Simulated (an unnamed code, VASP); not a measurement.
# Two plane-wave programs on Sn

```
Sn
1.0
     3.07929    0.00000    0.00000
     0.00000    3.07929    0.00000
     0.00000    0.00000    3.07929
Sn
1
Direct
  0.00000 0.00000 0.00000
```

Alike in both runs: task single point; functional LDA; k mesh 12 × 12 × 12; occupations fermi-dirac, width 0.1 eV; no spin polarisation.

|  | VASP | unnamed code |
| --- | --- | --- |
| version | VASP 6.6.1 | unnamed code |
| potentials or method | VASP PAW LDA potentials, release 64 (Sn_d), cutoff 520 eV | plane waves (420 eV) with PAW, scalar-relativistic |
| valence electrons in the cell | 14 | 14 |

```tsv
	VASP	unnamed code	unnamed code less VASP
pressure (GPa)	-3.4	-3.5	-0.02
```

LDA's correlation is that of Perdew and Zunger in VASP and of Perdew and Wang (1992) in the unnamed code.

Cost of the runs:

|  | VASP | unnamed code |
| --- | --- | --- |
| wall time | not given | 1.1 s |
| run on | 1 core | 2 threads |
| processor | Intel Xeon 8259CL | Arm Neoverse V2 |
| launch command | `mpirun -np 1 vasp_std > vasp.out` | `dft run input.yaml --threads 2 --pin off --max-ram 5120MiB --backend cpu --events-out ev --progress --plain --runs-dir out` |

Each run was timed once on a host shared with other jobs, which can slow it. A run may also have computed things that aren't shown. The unnamed code was a development build. These times show the scale of the cost.
